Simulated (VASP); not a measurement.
# Nb in VASP: a series of runs

Runs on Nb. Level: PBE. Tasks: single point, relaxation of cell and atoms.

All numbers are computed with VASP 6.6.1; they aren't measurements. Logs are shortened: lines on timing, memory, paths and dates and some standing lists are left out, and cuts for length are marked.

**1. The cell of the first run**

The typed cell holds 1 atom: a = 2.868 Å, b = 2.868 Å, c = 2.871 Å, α = 109.48°, β = 109.48°, γ = 109.43°.

The cell was generated, and may not be a known phase.

**2. Single point, PBE**

INCAR reads:

```
  ALGO = Fast
  EDIFF = 1E-6
  ENCUT = 520
  GGA = PE
  ISIF = 2
  ISMEAR = 0
  LASPH = T
  LCHARG = F
  LREAL = F
  LWAVE = F
  NBANDS = 12
  NELM = 80
  PREC = Accurate
  SIGMA = 0.1
```

KPOINTS reads:

```
k-points
0
Gamma
  8 8 8
```

POSCAR reads:

```
Nb
1.0
    1.6550128185     -2.3409188244     -0.0704563558
    1.6550128185      2.3409188244     -0.0704563558
   -1.5567951661      0.0000000000      2.4127179600
Nb
1
Direct
    0.5000000000      0.5000000000      0.5000000000
```

Potentials or basis: VASP PAW PBE potentials, release 64 (Nb_sv).

On the command line:

```bash
$ cat potpaw_PBE.64/Nb_sv/POTCAR > POTCAR
$ mpirun -np 1 vasp_std > vasp.out
```

OUTCAR:

```text
EDIFF = 1E-6
   ENCUT = 520
   GGA = PE
   ISIF = 2
   ISMEAR = 0
   LASPH = T
   LREAL = F
   NELM = 80
   PREC = Accurate

 ion  position               nearest neighbor table
   1  0.500  0.500  0.500-

  Warning from LATTYP: Got some problem with cell dimensions!
  Tried to take original basis but could not verify dimensions!
  LATTYP: Found a base centered monoclinic cell.
 ALAT       =     3.3130237110
 B/A-ratio  =     1.4131615277
 C/A-ratio  =     0.8661738082
 COS(beta)  =    -0.5767305373

  Lattice vectors:

 A1 = (  -1.6550128185,   2.3409188244,   0.0704563558)
 A2 = (  -1.6550128185,  -2.3409188244,   0.0704563558)
 A3 = (   1.7532304709,   0.0000000000,   2.2718052484)

Analysis of symmetry for initial positions (statically):
=====================================================================
 Subroutine PRICEL returns:
 Original cell was already a primitive cell.

 Routine SETGRP: Setting up the symmetry group for a
 base centered monoclinic supercell.

 Subroutine GETGRP returns: Found  4 space group operations
 (whereof  4 operations were pure point group operations)
 out of a pool of  4 trial point group operations.

The static configuration has the point symmetry C_2h.

Analysis of symmetry for dynamics (positions and initial velocities):
=====================================================================
 Subroutine PRICEL returns:
 Original cell was already a primitive cell.

 Routine SETGRP: Setting up the symmetry group for a
 base centered monoclinic supercell.

 Subroutine GETGRP returns: Found  4 space group operations
 (whereof  4 operations were pure point group operations)
 out of a pool of  4 trial point group operations.

The dynamic configuration has the point symmetry C_2h.

 Subroutine INISYM returns: Found  4 space group operations
 (whereof  4 operations are pure point group operations),
 and found     1 'primitive' translations

----------------------------------------------------------------------------------------

                                     Primitive cell

  volume of cell :      18.1814

  direct lattice vectors                    reciprocal lattice vectors
     1.655012818 -2.340918824 -0.070456356     0.310645605 -0.213591345  0.200442648
     1.655012818  2.340918824 -0.070456356     0.310645605  0.213591345  0.200442648
    -1.556795166  0.000000000  2.412717960     0.018142989  0.000000000  0.426177006

  length of vectors
     2.867739959  2.867739959  2.871379310     0.426965115  0.426965115  0.426563018

  position of ions in fractional coordinates (direct lattice)
     0.500000000  0.500000000  0.500000000

  ion indices of the primitive-cell ions
   primitive index   ion index
                 1           1

----------------------------------------------------------------------------------------

 KPOINTS: k-points

Automatic generation of k-mesh.
 Grid dimensions read from file:
 generate k-points for:    8    8    8

 Generating k-lattice:

  Cartesian coordinates                     Fractional coordinates (reciprocal lattice)
     0.038830701 -0.026698918  0.025055331     0.125000000 -0.000000000  0.000000000
     0.038830701  0.026698918  0.025055331    -0.000000000  0.125000000  0.000000000
     0.002267874  0.000000000  0.053272126     0.000000000  0.000000000  0.125000000

  Length of vectors
     0.053370639  0.053370639  0.053320377

  Shift w.r.t. Gamma in fractional coordinates (k-lattice)
     0.000000000  0.000000000  0.000000000

 Subroutine IBZKPT returns following result:
 ===========================================

 Found    150 irreducible k-points:

 Following reciprocal coordinates:
            Coordinates               Weight
  0.000000  0.000000  0.000000      1.000000
  0.125000  0.000000 -0.000000      4.000000
  0.250000  0.000000 -0.000000      4.000000
  0.375000  0.000000 -0.000000      4.000000
  0.500000  0.000000 -0.000000      2.000000
  0.125000  0.125000 -0.000000      2.000000
[... 16 lines left out ...]
  0.125000 -0.000000  0.125000      4.000000
  0.250000  0.000000  0.125000      4.000000
 [... further k-points ...]
   k-points           NKPTS =    150   k-points in BZ     NKDIM =    150   number of bands    NBANDS=     12
   number of dos      NEDOS =    301   number of ions     NIONS =      1
   total plane-waves  NPLWV =  13824
   dimension x,y,z NGX =    24 NGY =   24 NGZ =   24
   dimension x,y,z NGXF=    48 NGYF=   48 NGZF=   48
   ions per type =               1
   NGX,Y,Z   is equivalent  to a cutoff of  13.91, 13.91, 13.90 a.u.
   NGXF,Y,Z  is equivalent  to a cutoff of  27.83, 27.83, 27.79 a.u.
 SYSTEM =  unknown system
   PREC   = accura    normal or accurate (medium, high low for compatibility)
   ISTART =      0    job   : 0-new  1-cont  2-samecut
   ICHARG =      2    charge: 1-file 2-atom 10-const
   ISPIN  =      1    spin polarized calculation?
   LNONCOLLINEAR =      F non collinear calculations
   LSORBIT =      F    spin-orbit coupling
   LASPH  =      T    aspherical Exc in radial PAW
   ENCUT  =  520.0 eV  38.22 Ry    6.18 a.u.   5.33  5.33  5.34*2*pi/ulx,y,z
   NELM   =     80;   NELMIN=  2; NELMDL= -5     # of ELM steps
   EDIFF  = 0.1E-05   stopping-criterion for ELM
   LREAL  =      F    real-space projection
   EDIFFG = 0.1E-04   stopping-criterion for IOM
   NSW    =      0    number of steps for IOM
   IBRION =     -1    ionic relax: 0-MD 1-quasi-New 2-CG
   NFREE  =      0    steps in history (QN), initial steepest desc. (CG)
   ISIF   =      2    stress and relaxation
   ISYM   =      2    0-nonsym 1-usesym 2-fastsym
   POTIM  = 0.5000    time-step for ionic-motion
   TEBEG  =    0.0;   TEEND  =   0.0 temperature during run
   PSTRESS=    0.0 pullay stress
   NELECT =      13.0000    total number of electrons
   NUPDOWN=      -1.0000    fix difference up-down
   EMIN   =  10.00;   EMAX   =-10.00  energy-range for DOS
   EFERMI =   0.00;   METHOD = LEGACY
   ISMEAR =     0;   SIGMA  =   0.10  broadening in eV -4-tet -1-fermi 0-gaus
   EFERMI_NEDOS =   21; number of points for ismear=-14 and -15
   IALGO  =     68    algorithm
   IMIX   =      4    mixing-type and parameters
     AMIX     =   0.40;   BMIX     =  1.00
     AMIX_MAG =   1.60;   BMIX_MAG =  1.00
  volume/ion in A,a.u.               =      18.18       122.69
  Fermi-wavevector in a.u.,A,eV,Ry     =   1.463907  2.766382 29.157594  2.143023
  Thomas-Fermi vector in A             =   2.579946
   LORBIT       =      0    0 simple, 1 ext, 2 COOP (PROOUT), +10 PAW based schemes
   GGA     = PE    functional components
   LHFCALC =     F    Hartree Fock is set to
   AEXX    =    0.0000 exact exchange contribution
   IVDW    =     0    specifies the selected vdW correction
   LEPSILON=     F    determine dielectric tensor
   LRPA    =     F    only Hartree local field effects (RPA)
 non-spin polarized calculation
 RMM-DIIS sequential band-by-band and
 Gauss-broadening in eV      SIGMA  =   0.10
  energy-cutoff  :      520.00
  volume of cell :       18.18
 maximum number of plane-waves:       496
 NGX is ok and might be reduce to    24

 number of electron      13.0000000 magnetization

 Free energy of the ion-electron system (eV)
  ---------------------------------------------------
  ext. energy  EPLUGINS =         0.00000000
  ---------------------------------------------------
  free energy    TOTEN  =       -10.24577702 eV

  energy without entropy =      -10.23912603  energy(sigma->0) =      -10.24245153

 E-fermi :  10.9077     XC(G=0): -12.4558

 val. band max:       10.8494818675   @ k =   0.3750   0.3750   0.2500
 cond. band min:      10.9301442034   @ k =   0.0000   0.0000   0.2500
 fundamental gap:      0.0806623359
 Fermi energy:        10.9077231494

 k-point     1 :       0.0000    0.0000    0.0000
  band No.  band energies     occupation
      1     -43.3621      2.00000
      2     -18.6793      2.00000
      3     -18.6765      2.00000
      4     -18.6748      2.00000
      5       5.1174      2.00000
      6      11.3903      0.00000
      7      11.3994      0.00000
      8      11.4137      0.00000
      9      14.2801      0.00000
     10      14.2804      0.00000
     11      25.2312      0.00000
     12      25.2422      0.00000

 k-point     2 :       0.1250    0.0000   -0.0000
  band No.  band energies     occupation
      1     -43.3281      2.00000
      2     -18.8821      2.00000
      3     -18.7400      2.00000
      4     -18.6791      2.00000
      5       5.7304      2.00000
      6      11.0397      0.06193
      7      11.2767      0.00000
      8      12.0003      0.00000
      9      13.8329      0.00000
     10      14.2908      0.00000
     11      25.6681      0.00000
     12      26.3169      0.00000

 k-point     3 :       0.2500    0.0000   -0.0000
  band No.  band energies     occupation
      1     -43.2453      2.00000
      2     -19.3589      2.00000
      3     -18.8890      2.00000
      4     -18.6833      2.00000
      5       7.0497      2.00000
      6      10.2824      2.00000
      7      10.9386      0.66281
      8      13.6855      0.00000
      9      13.7657      0.00000
     10      14.4285      0.00000
     11      25.3545      0.00000
     12      26.8754      0.00000
[... 286 lines left out ...]
 k-point    23 :       0.1250   -0.0000    0.1250
  band No.  band energies     occupation
      1     -43.2700      2.00000
      2     -19.2086      2.00000
      3     -18.8161      2.00000
      4     -18.7251      2.00000
      5       6.7672      2.00000
      6      10.6419      1.99983
      7      10.6909      1.99783
      8      13.2937      0.00000
      9      13.4295      0.00000
     10      14.5710      0.00000
     11      26.4408      0.00000
     12      26.7659      0.00000

 k-point    24 :       0.2500    0.0000    0.1250
  band No.  band energies     occupation
      1     -43.1862      2.00000
      2     -19.6180      2.00000
      3     -18.9995      2.00000
      4     -18.7483      2.00000
      5       7.8692      2.00000
      6       9.9409      2.00000
      7      10.6836      1.99848
      8      13.6582      0.00000
      9      14.8850      0.00000
     10      15.5439      0.00000
     11      24.6973      0.00000
     12      25.8943      0.00000

 [... further k-points ...]

------------------------ aborting loop because EDIFF is reached ----------------------------------------

  FORCE on cell =-STRESS in cart. coord.  units (eV):
  Direction    XX          YY          ZZ          XY          YZ          ZX
  --------------------------------------------------------------------------------------
  -------------------------------------------------------------------------------------
  Total       -0.0384292     -0.0307771     -0.0466198      0.0000000      0.0000000      0.0031146
  in kB       -3.3864455     -2.7121329     -4.1082126      0.0000000      0.0000000      0.2744605
  external PRESSURE =      -3.4022637 kB  Pullay stress =       0.0000000 kB

 VOLUME and BASIS-vectors are now :
 -----------------------------------------------------------------------------
  energy-cutoff  :      520.00
  volume of cell :       18.18
      direct lattice vectors                 reciprocal lattice vectors
     1.655012818 -2.340918824 -0.070456356     0.310645605 -0.213591345  0.200442648
     1.655012818  2.340918824 -0.070456356     0.310645605  0.213591345  0.200442648
    -1.556795166  0.000000000  2.412717960     0.018142989  0.000000000  0.426177006

 POSITION                                       TOTAL-FORCE (eV/Angst)
 -----------------------------------------------------------------------------------
      0.87662      0.00000      1.13590         0.000000     -0.000000      0.000000
 -----------------------------------------------------------------------------------
    total drift:                                0.000000     -0.000000     -0.000000

  FREE ENERGIE OF THE ION-ELECTRON SYSTEM (eV)
  ---------------------------------------------------
  free  energy   TOTEN  =       -10.2457770174 eV

  energy  without entropy=      -10.2391260331  energy(sigma->0) =      -10.24245153
```

Wall time 26 s (1 thread of Intel Xeon Platinum 8488C (Sapphire Rapids), shared host); peak memory 0.15 GiB.

What came out:

| Property | Result |
| --- | --- |
| Free energy | -10.2458 eV |
| Pressure | -0.3 GPa |
| Band gap on the k mesh | zero (an odd number of electrons rules out a gap without spin polarisation) |

Levels at points of the mesh, in eV from the Fermi level:
```
           k point  band 4  band 5  band 6  band 7  band 8  band 9  band 10  band 11
(0.00, 0.00, 0.00)  -29.58   -5.79    0.48    0.49    0.51    3.37     3.37    14.32
(0.50, 0.00, 0.00)  -29.60   -3.55   -1.50    2.38    3.39    4.07     6.42    11.73
(0.50, 0.50, 0.00)  -29.60   -3.55   -1.50    2.39    3.39    4.06     6.42    11.72
(0.00, 0.00, 0.50)  -29.60   -3.55   -1.51    2.36    3.40    4.08     6.41    11.74
(0.50, 0.00, 0.50)  -29.60   -3.55   -1.50    2.37    3.40    4.07     6.41    11.74
(0.50, 0.50, 0.50)  -30.48   -3.53   -3.53    5.64    5.66    5.67     9.12     9.13
```

**3. Single point, PBE**

This run uses another cell than the first one, of 18.13 Å³/atom.

INCAR reads:

```
PREC     = Accurate       # precision mode
ENCUT    = 520            # plane-wave cutoff, eV
EDIFF    = 1E-7           # SCF threshold, eV
ISMEAR   = 0              # smearing method
SIGMA    = 0.1            # smearing width, eV
LREAL    = F              # projectors in reciprocal space
LASPH    = T              # aspherical terms in the spheres
NELM     = 80             # most SCF steps
ALGO     = Fast           # electronic algorithm
ISIF     = 2              # what is computed and relaxed
LWAVE    = F              # write WAVECAR
LCHARG   = F              # write CHGCAR
GGA      = PE             # functional
NBANDS   = 12             # bands
```

KPOINTS reads:

```
regular mesh
0
Gamma
  24 24 24
```

POSCAR reads:

```
Nb
1.0
   -1.6549068592      1.6549068592      1.6549068592
    1.6549068592     -1.6549068592      1.6549068592
    1.6549068592      1.6549068592     -1.6549068592
Nb
1
Direct
    0.0000000000      0.0000000000      0.0000000000
```

Potentials or basis: VASP PAW PBE potentials, release 64 (Nb_sv).

On the command line:

```bash
$ cat potpaw_PBE.64/Nb_sv/POTCAR > POTCAR
$ mpirun -np 1 vasp_std > vasp.out
```

Wall time 90 s (1 thread of Intel Xeon Platinum 8488C (Sapphire Rapids), shared host); peak memory 0.21 GiB.

The run converged. Its results:

```
Free energy            : -10.2200 eV
Pressure               : -0.3 GPa
Band gap on the k mesh : zero (an odd number of electrons rules out a gap without spin polarisation)
```

Levels at points of the mesh, in eV from the Fermi level:
```
           k point  band 4  band 5  band 6  band 7  band 8  band 9
(0.00, 0.00, 0.00)  -29.69   -5.94    0.37    0.37    0.37    3.25
(0.50, 0.00, 0.00)  -29.70   -3.70   -1.64    2.25    3.28    3.96
(0.50, 0.50, 0.50)  -30.60   -3.69   -3.69    5.56    5.56    5.56
```

**4. Relaxation of cell and atoms, PBE**

This run uses another cell than the first one, of 18.10 Å³/atom.

INCAR reads:

```
SYSTEM = Nb
PREC = Accurate
ENCUT = 600
EDIFF = 1E-6
ISMEAR = 0
SIGMA = 0.1
LREAL = .FALSE.
LASPH = .TRUE.
NELM = 80
ALGO = Normal
ISIF = 3
LWAVE = .FALSE.
LCHARG = .FALSE.
GGA = PE
IBRION = 2
NSW = 90
EDIFFG = -0.04
```

KPOINTS reads:

```
Automatic mesh
0
G
  8 8 8
  0 0 0
```

POSCAR reads:

```
Nb
1.0
    1.6695715183     -2.3125719449      0.0000000000
    1.6695715183      2.3125719449      0.0000000000
   -1.4706841737      0.0000000000      2.3444259621
Nb
1
Direct
    0.5000000000      0.5000000000      0.5000000000
```

On the command line:

```bash
$ cat potpaw_PBE.64/Nb_sv/POTCAR > POTCAR
$ mpirun -np 1 vasp_std > vasp.out
```

Wall time 61 s (1 thread of Intel Xeon Platinum 8488C (Sapphire Rapids), shared host); peak memory 0.17 GiB.

The run converged. Its results:

- Free energy: -10.2456 eV
- Relaxed volume: 18.14 Å³/atom
- Relaxed cell: a = 2.869 Å, b = 2.869 Å, c = 2.864 Å, α = 109.46°, β = 109.46°, γ = 109.56°
- Space group after relaxing (to 0.1 Å): Im-3m (No. 229)
- Energy gained by relaxing: 17.9 meV/atom
- Ionic steps: 8
- Pressure after relaxing: 0.1 GPa
- Band gap on the k mesh: zero (an odd number of electrons rules out a gap without spin polarisation)

Stress tensor (GPa, compression positive):
```
 0.15  0.00  0.01
 0.00 -0.01  0.00
 0.01  0.00  0.24
```

The path:
| step | energy change (eV) | largest force (eV/Å) | pressure (GPa) | volume (Å³) |
| --- | --- | --- | --- | --- |
| 1 | 0.0000 | 0.0000 | 0.49 | 18.10 |
| 2 | -0.0124 | 0.0000 | -0.97 | 18.24 |
| 3 | -0.0152 | 0.0000 | -1.66 | 18.32 |
| 4 | -0.0156 | 0.0000 | -1.87 | 18.34 |
| 5 | -0.0126 | 0.0000 | 4.01 | 17.76 |
| 6 | -0.0173 | 0.0000 | 0.22 | 18.12 |
| 7 | -0.0178 | 0.0000 | 0.18 | 18.13 |
| 8 | -0.0179 | 0.0000 | 0.13 | 18.14 |

Final structure:
```cif
data_structure
_symmetry_space_group_name_H-M 'P 1'
_symmetry_Int_Tables_number 1
_cell_length_a 2.8693
_cell_length_b 2.8693
_cell_length_c 2.8640
_cell_angle_alpha 109.461
_cell_angle_beta 109.461
_cell_angle_gamma 109.557
_cell_volume 18.14
loop_
_atom_site_label
_atom_site_type_symbol
_atom_site_fract_x
_atom_site_fract_y
_atom_site_fract_z
_atom_site_occupancy
Nb1 Nb 0.50000 0.50000 0.50000 1
```

Levels at points of the mesh, in eV from the Fermi level:
```
           k point  band 3  band 4  band 5  band 6  band 7  band 8  band 9  band 10
(0.00, 0.00, 0.00)  -29.58  -29.57   -5.80    0.47    0.49    0.51    3.38     3.38
(0.50, 0.00, 0.00)  -29.99  -29.59   -3.56   -1.51    2.39    3.41    4.08     6.43
(0.50, 0.50, 0.00)  -29.99  -29.59   -3.56   -1.51    2.37    3.42    4.10     6.42
(0.00, 0.00, 0.50)  -30.00  -29.59   -3.56   -1.50    2.41    3.39    4.06     6.45
(0.50, 0.00, 0.50)  -30.00  -29.59   -3.56   -1.51    2.39    3.41    4.08     6.44
(0.50, 0.50, 0.50)  -30.48  -30.48   -3.55   -3.55    5.65    5.68    5.70     9.16
```

(Part 1 of 2 ends here.)

The gap in the log of VASP goes by the Fermi energy; the results here count the filled bands.